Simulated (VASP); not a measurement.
# CeO2 (Fm-3m) in VASP: further runs

Runs on CeO2. Level: PBEsol. Tasks: electric field gradients, vibrations by perturbation theory.

All numbers are computed with VASP 6.6.1; they aren't measurements. Logs are shortened: lines on timing, memory, paths and dates and some standing lists are left out, and cuts for length are marked.

## Step 1: The cell of the first run

The structure is cubic, space group Fm-3m (No. 225). Conventional cell: a = 5.398 Å, b = 5.398 Å, c = 5.398 Å, α = 90.00°, β = 90.00°, γ = 90.00°. Within 3.1 Å of Ce (site symmetry m-3m) lie 8 O at 2.34 Å. O (site symmetry -43m) has 4 Ce at 2.34 Å and 6 O at 2.70 Å within 3.1 Å.

## Step 2: Electric field gradients, PBEsol

Contents of INCAR:

```
SYSTEM = CeO2
PREC = Accurate ; ENCUT = 520
EDIFF = 1E-8 ; ISMEAR = 0
SIGMA = 0.05 ; LREAL = .False.
LASPH = .True. ; NELM = 80
ALGO = Normal ; ISIF = 2
LWAVE = .False. ; LCHARG = .False.
GGA = PS ; LEFG = .True.
NBANDS = 19
```

Contents of KPOINTS:

```
regular mesh
0
Gamma
  10 10 10
  0 0 0
```

Contents of POSCAR:

```
CeO2
1.0
    0.0000000000      2.6990111848      2.6990111848
    2.6990111848      0.0000000000      2.6990111848
    2.6990111848      2.6990111848      0.0000000000
Ce O
1 2
Direct
    0.0000000000      0.0000000000      0.0000000000
    0.2500000000      0.2500000000      0.2500000000
    0.7500000000      0.7500000000      0.7500000000
```

Potentials or basis: VASP PAW PBE potentials, release 64 (Ce, O).

Launch:

```sh
$ cat potpaw_PBE.64/Ce/POTCAR potpaw_PBE.64/O/POTCAR > POTCAR
$ mpirun -np 1 vasp_std > vasp.out
```

OUTCAR:

```text
SYSTEM = CeO2
   PREC = Accurate
   ENCUT = 520
   EDIFF = 1E-8
   ISMEAR = 0
   LREAL = .False.
   LASPH = .True.
   NELM = 80
   ISIF = 2
   GGA = PS

 ion  position               nearest neighbor table
   1  0.000  0.000  0.000-   3 2.34   3 2.34   3 2.34   2 2.34   3 2.34   2 2.34   2 2.34   2 2.34

   2  0.250  0.250  0.250-   1 2.34   1 2.34   1 2.34   1 2.34
   3  0.750  0.750  0.750-   1 2.34   1 2.34   1 2.34   1 2.34

  LATTYP: Found a face centered cubic cell.
 ALAT       =     5.3980223696

  Lattice vectors:

 A1 = (   0.0000000000,   2.6990111848,   2.6990111848)
 A2 = (   2.6990111848,   0.0000000000,   2.6990111848)
 A3 = (   2.6990111848,   2.6990111848,   0.0000000000)

Analysis of symmetry for initial positions (statically):
=====================================================================
 Subroutine PRICEL returns:
 Original cell was already a primitive cell.

 Routine SETGRP: Setting up the symmetry group for a
 face centered cubic supercell.

 Subroutine GETGRP returns: Found 48 space group operations
 (whereof 48 operations were pure point group operations)
 out of a pool of 48 trial point group operations.

The static configuration has the point symmetry O_h .

Analysis of symmetry for dynamics (positions and initial velocities):
=====================================================================
 Subroutine PRICEL returns:
 Original cell was already a primitive cell.

 Routine SETGRP: Setting up the symmetry group for a
 face centered cubic supercell.

 Subroutine GETGRP returns: Found 48 space group operations
 (whereof 48 operations were pure point group operations)
 out of a pool of 48 trial point group operations.

The dynamic configuration has the point symmetry O_h .

 Subroutine INISYM returns: Found 48 space group operations
 (whereof 48 operations are pure point group operations),
 and found     1 'primitive' translations

----------------------------------------------------------------------------------------

                                     Primitive cell

  volume of cell :      39.3228
[... 121 lines left out ...]
   LRPA    =     F    only Hartree local field effects (RPA)
 non-spin polarized calculation
 Gauss-broadening in eV      SIGMA  =   0.05
  energy-cutoff  :      520.00
  volume of cell :       39.32
 maximum number of plane-waves:      1073
   NGX = 15   NGY = 15   NGZ = 15

 number of electron      23.9999998 magnetization

 Free energy of the ion-electron system (eV)
  ---------------------------------------------------
  ext. energy  EPLUGINS =         0.00000000
  ---------------------------------------------------
  free energy    TOTEN  =       -27.54447169 eV

  energy without entropy =      -27.54447169  energy(sigma->0) =      -27.54447169

 E-fermi :   5.5244     XC(G=0): -11.6344

 val. band max:        5.2681784410   @ k =  -0.3000   0.3000   0.0000
 cond. band min:       7.2601578954   @ k =   0.5000   0.0000   0.0000
 fundamental gap:      1.9919794544
 Fermi energy:         5.5243922294

 k-point     1 :       0.0000    0.0000    0.0000
  band No.  band energies     occupation
      1     -27.1143      2.00000
      2     -10.9906      2.00000
      3     -10.0153      2.00000
      4      -9.2483      2.00000
      5      -9.2483      2.00000
      6      -9.2483      2.00000
[... 505 lines left out ...]
      6      -6.6195      2.00000
[... 11 lines left out ...]
     18       7.9216      0.00000
     19       8.2418      0.00000

 [... further k-points ...]
[... 5 lines left out ...]
  --------------------------------------------------------------------------------------
  -------------------------------------------------------------------------------------
  Total       -0.0057599     -0.0057599     -0.0057599      0.0000000      0.0000000      0.0000000
  in kB       -0.2346817     -0.2346817     -0.2346817      0.0000000      0.0000000      0.0000000
  external PRESSURE =      -0.2346817 kB  Pullay stress =       0.0000000 kB

 VOLUME and BASIS-vectors are now :
 -----------------------------------------------------------------------------
  energy-cutoff  :      520.00
  volume of cell :       39.32
      direct lattice vectors                 reciprocal lattice vectors
     0.000000000  2.699011185  2.699011185    -0.185253030  0.185253030  0.185253030
     2.699011185  0.000000000  2.699011185     0.185253030 -0.185253030  0.185253030
     2.699011185  2.699011185  0.000000000     0.185253030  0.185253030 -0.185253030

 POSITION                                       TOTAL-FORCE (eV/Angst)
 -----------------------------------------------------------------------------------
      0.00000      0.00000      0.00000         0.000000     -0.000000      0.000000
      1.34951      1.34951      1.34951        -0.000000     -0.000000     -0.000000
      4.04852      4.04852      4.04852         0.000000      0.000000      0.000000
 -----------------------------------------------------------------------------------
    total drift:                                0.000000      0.000000      0.000000

  FREE ENERGIE OF THE ION-ELECTRON SYSTEM (eV)
  ---------------------------------------------------
  free  energy   TOTEN  =       -27.5444716927 eV

  energy  without entropy=      -27.5444716927  energy(sigma->0) =      -27.54447169

 Electric field gradients (V/A^2)
---------------------------------------------------------------------
 ion       V_xx      V_yy      V_zz      V_xy      V_xz      V_yz
---------------------------------------------------------------------
   1      -0.000    -0.000    -0.000    -0.000    -0.000    -0.000
   2       0.000    -0.000    -0.000     0.004     0.004     0.004
   3       0.000    -0.000    -0.000     0.004     0.004     0.004
---------------------------------------------------------------------

 Electric field gradients after diagonalization (V/A^2)
 (convention: |V_zz| > |V_xx| > |V_yy|)
----------------------------------------------------------------------
 ion       V_xx      V_yy      V_zz     asymmetry (V_yy - V_xx)/ V_zz
----------------------------------------------------------------------
   1       0.000     0.000    -0.001       0.000
   2      -0.004    -0.004     0.008       0.000
   3      -0.004    -0.004     0.008       0.000
----------------------------------------------------------------------

           NMR quadrupolar parameters

 Cq : quadrupolar parameter    Cq=e*Q*V_zz/h
 eta: asymmetry parameters     (V_yy - V_xx)/ V_zz
 Q  : nuclear electric quadrupole moment in mb (millibarn)
----------------------------------------------------------------------
 ion       Cq(MHz)       eta       Q (mb)
----------------------------------------------------------------------
   1      -0.000       0.000       1.000
   2       0.000       0.000       1.000
   3       0.000       0.000       1.000
----------------------------------------------------------------------
```

Run time: 27 s. Hardware: 1 thread of Intel Xeon 6975P-C (Granite Rapids), shared host; peak memory 0.19 GiB.

What came out:

- Free energy: -27.5445 eV
- Pressure: 0.0 GPa
- Band gap on the k mesh: 1.99 eV (least direct gap 2.07 eV)
- Largest electric field gradient by atom: under 0.05 V/Å² on every atom

Levels at points of the mesh, in eV from the valence-band top:
```csv
k point,band 8,band 9,band 10,band 11,band 12,band 13,band 14,band 15,band 16,band 17
"(0.00, 0.00, 0.00)",-3.96,-3.96,-0.63,-0.63,-0.63,2.32,2.32,2.32,2.60,3.01
"(0.50, 0.00, 0.00)",-3.07,-1.28,-1.23,-0.80,-0.80,1.99,2.19,2.19,2.33,2.85
"(0.50, 0.50, 0.00)",-1.19,-1.19,-0.81,-0.81,-0.63,2.02,2.14,2.14,2.32,2.65
```

Caveat: the PAW data sets were made with another functional, which shifts forces and pressure a little; spin-orbit coupling is left out, which moves the levels of the heavy elements. Spin polarisation is off, so any magnetic state and its effect on volume and gap are missing.

## Step 3: Vibrations by perturbation theory, PBEsol

Contents of INCAR:

```
PREC     = Accurate       # precision mode
ENCUT    = 520            # plane-wave cutoff, eV
EDIFF    = 1E-8           # SCF threshold, eV
ISMEAR   = 0              # smearing method
SIGMA    = 0.05           # smearing width, eV
LREAL    = False          # projectors in reciprocal space
LASPH    = True           # aspherical terms in the spheres
NELM     = 80             # most SCF steps
ALGO     = Normal         # electronic algorithm
ISIF     = 2              # what is computed and relaxed
LWAVE    = False          # write WAVECAR
LCHARG   = False          # write CHGCAR
GGA      = PS             # functional
NBANDS   = 19             # bands
IBRION   = 8              # ionic algorithm
NSW      = 1              # ionic steps
```

Contents of KPOINTS:

```
regular mesh
0
Gamma
  8 8 8
```

POSCAR is that of step 2.

Potentials or basis: VASP PAW PBE potentials, release 64 (Ce, O).

Launch:

```sh
$ cat potpaw_PBE.64/Ce/POTCAR potpaw_PBE.64/O/POTCAR > POTCAR
$ mpirun -np 1 vasp_std > vasp.out
```

OUTCAR:

```text
PREC = Accurate
   ENCUT = 520
   EDIFF = 1E-8
   ISMEAR = 0
   LREAL = False
   LASPH = True
   NELM = 80
   ISIF = 2
   GGA = PS
   IBRION = 8
   NSW = 1

 ion  position               nearest neighbor table
   1  0.000  0.000  0.000-   3 2.34   3 2.34   3 2.34   2 2.34   3 2.34   2 2.34   2 2.34   2 2.34

   2  0.250  0.250  0.250-   1 2.34   1 2.34   1 2.34   1 2.34
   3  0.750  0.750  0.750-   1 2.34   1 2.34   1 2.34   1 2.34

  LATTYP: Found a face centered cubic cell.
 ALAT       =     5.3980223696

  Lattice vectors:

 A1 = (   0.0000000000,   2.6990111848,   2.6990111848)
 A2 = (   2.6990111848,   0.0000000000,   2.6990111848)
 A3 = (   2.6990111848,   2.6990111848,   0.0000000000)

Analysis of symmetry for initial positions (statically):
=====================================================================
 Subroutine PRICEL returns:
 Original cell was already a primitive cell.

 Routine SETGRP: Setting up the symmetry group for a
 face centered cubic supercell.

 Subroutine GETGRP returns: Found 48 space group operations
 (whereof 48 operations were pure point group operations)
 out of a pool of 48 trial point group operations.

The static configuration has the point symmetry O_h .

Analysis of symmetry for dynamics (positions and initial velocities):
=====================================================================
 Subroutine PRICEL returns:
 Original cell was already a primitive cell.

 Routine SETGRP: Setting up the symmetry group for a
 face centered cubic supercell.

 Subroutine GETGRP returns: Found 48 space group operations
 (whereof 48 operations were pure point group operations)
 out of a pool of 48 trial point group operations.

The dynamic configuration has the point symmetry O_h .

 Subroutine INISYM returns: Found 48 space group operations
 (whereof 48 operations are pure point group operations),
 and found     1 'primitive' translations

----------------------------------------------------------------------------------------

                                     Primitive cell

  volume of cell :      39.3228

  direct lattice vectors                    reciprocal lattice vectors
     0.000000000  2.699011185  2.699011185    -0.185253030  0.185253030  0.185253030
     2.699011185  0.000000000  2.699011185     0.185253030 -0.185253030  0.185253030
     2.699011185  2.699011185  0.000000000     0.185253030  0.185253030 -0.185253030

  length of vectors
[... 142 lines left out ...]
  band No.  band energies     occupation
      1     -27.1143      2.00000
      2     -10.9906      2.00000
      3     -10.0153      2.00000
      4      -9.2482      2.00000
      5      -9.2482      2.00000
      6      -9.2482      2.00000
[... 505 lines left out ...]
      6      -7.1299      2.00000
[... 11 lines left out ...]
     18       7.8934      0.00000
     19       8.3188      0.00000

 [... further k-points ...]
[... 5 lines left out ...]
  --------------------------------------------------------------------------------------
  -------------------------------------------------------------------------------------
  Total       -0.0069597     -0.0069597     -0.0069597      0.0000000      0.0000000      0.0000000
  in kB       -0.2835683     -0.2835683     -0.2835683      0.0000000      0.0000000      0.0000000
  external PRESSURE =      -0.2835683 kB  Pullay stress =       0.0000000 kB

 VOLUME and BASIS-vectors are now :
 -----------------------------------------------------------------------------
  energy-cutoff  :      520.00
  volume of cell :       39.32
      direct lattice vectors                 reciprocal lattice vectors
     0.000000000  2.699011185  2.699011185    -0.185253030  0.185253030  0.185253030
     2.699011185  0.000000000  2.699011185     0.185253030 -0.185253030  0.185253030
     2.699011185  2.699011185  0.000000000     0.185253030  0.185253030 -0.185253030

 POSITION                                       TOTAL-FORCE (eV/Angst)
 -----------------------------------------------------------------------------------
      0.00000      0.00000      0.00000         0.000000      0.000000      0.000000
      1.34951      1.34951      1.34951         0.000000      0.000000     -0.000000
      4.04852      4.04852      4.04852        -0.000000     -0.000000      0.000000
 -----------------------------------------------------------------------------------
    total drift:                                0.000000      0.000000      0.000000

  FREE ENERGIE OF THE ION-ELECTRON SYSTEM (eV)
  ---------------------------------------------------
  free  energy   TOTEN  =       -27.5445000835 eV

  energy  without entropy=      -27.5445000835  energy(sigma->0) =      -27.54450008

[... ionic steps 2 to 3 ...]

--------------------------------------- Ionic step        4  -------------------------------------------

------------------------ aborting loop because EDIFF is reached ----------------------------------------

[... ionic steps 5 to 6 ...]

--------------------------------------- Ionic step        7  -------------------------------------------

 Free energy of the ion-electron system (eV)
  ---------------------------------------------------
  ---------------------------------------------------
  free energy    TOTEN  =        -0.36669698 eV

  energy without entropy =       -0.36669698

------------------------ aborting loop because EDIFF is reached ----------------------------------------

 INTERNAL STRAIN TENSOR  FOR ION    2  DIRECTION 1   (eV/Angst):
 -----------------------------------------------------------------------------
    -0.01776 -0.00000  0.00000
    -0.00000 -0.01843 -1.78953
     0.00000 -1.78953 -0.01843

 INTERNAL STRAIN TENSOR FOR ION    3 for displacements in x,y,z  (eV/Angst):
          X           Y           Z          XY          YZ          ZX
  --------------------------------------------------------------------------------
  x    -0.00000     0.00000     0.00000    -0.00000     1.78953    -0.00000
  y     0.00000    -0.00000     0.00000    -0.00000     0.00000     1.78953
  z     0.00000     0.00000    -0.00000     1.78953    -0.00000     0.00000

 SECOND DERIVATIVES (NOT SYMMETRIZED)
 ------------------------------------
               1X          1Y          1Z          2X          2Y          2Z          3X          3Y          3Z
  1X    -8.260337    0.000000    0.000000    4.130168    0.000000    0.000000    4.130168    0.000000    0.000000
  1Y     0.000000   -8.260337    0.000000    0.000000    4.130168    0.000000    0.000000    4.130168    0.000000
  1Z     0.000000    0.000000   -8.260337    0.000000    0.000000    4.130168    0.000000    0.000000    4.130168
  2X     3.753156    0.000000    0.000000   -7.421154    0.000000    0.000000    3.667998    0.000000    0.000000
  2Y     0.000000    3.753156    0.000000    0.000000   -7.421154    0.000000    0.000000    3.667998    0.000000
  2Z     0.000000    0.000000    3.753156    0.000000    0.000000   -7.421154    0.000000    0.000000    3.667998
  3X     3.753156    0.000000    0.000000    3.667998    0.000000    0.000000   -7.421154    0.000000    0.000000
  3Y     0.000000    3.753156    0.000000    0.000000    3.667998    0.000000    0.000000   -7.421154    0.000000
  3Z     0.000000    0.000000    3.753156    0.000000    0.000000    3.667998    0.000000    0.000000   -7.421154

 Eigenvectors and eigenvalues of the dynamical matrix
 ----------------------------------------------------

   1 f  =   13.014872 THz    81.774852 2PiTHz  434.129398 cm-1    53.825161 meV
             X         Y         Z           dx          dy          dz
      0.000000  0.000000  0.000000     0.000000   -0.000000   -0.000000
      1.349506  1.349506  1.349506     0.695358   -0.128361    0.000000
      4.048517  4.048517  4.048517    -0.695358    0.128361    0.000000
[... 43 lines left out ...]
   9 f/i=    0.162437 THz     1.020624 2PiTHz    5.418326 cm-1     0.671786 meV
             X         Y         Z           dx          dy          dz
      0.000000  0.000000  0.000000    -0.044586    0.097612    0.887365
      1.349506  1.349506  1.349506    -0.015816    0.034626    0.314777
      4.048517  4.048517  4.048517    -0.015816    0.034626    0.314777

--------------------------------------------------------------------------------------------------------

 ELASTIC MODULI CONTR FROM IONIC RELAXATION (kBar)
 Direction    XX          YY          ZZ          XY          YZ          ZX
 --------------------------------------------------------------------------------
 XX          -0.0000     -0.0000     -0.0000      0.0000      0.0000      0.0000
 YY           0.0000     -0.0000      0.0000     -0.0000     -0.0000      0.0000
 ZZ          -0.0000      0.0000     -0.0000      0.0000      0.0000     -0.0000
 XY           0.0000     -0.0000      0.0000    -23.5329     -0.0000      0.0000
 YZ           0.0000      0.0000      0.0000     -0.0000    -23.5329     -0.0000
 ZX          -0.0000      0.0000     -0.0000      0.0000      0.0000    -23.5329
 --------------------------------------------------------------------------------
```

It took 2.1 min on 1 thread of Intel Xeon 6975P-C (Granite Rapids), shared host; peak memory 0.31 GiB.

Results:

```
Highest phonon frequency at Γ, LO-TO splitting left out : 434 cm⁻¹
```

Phonon frequencies in cm⁻¹ (negative: imaginary):
```
              q point                       frequencies
(0.000, 0.000, 0.000)  -5 -5 -5 283 283 283 434 434 434
```

Caveat: the PAW data sets were made with another functional, which shifts forces and pressure a little; spin-orbit coupling is left out, which moves the levels of the heavy elements; the run has no spin polarisation. Spin polarisation is off, so any magnetic state and its effect on volume and gap are missing.
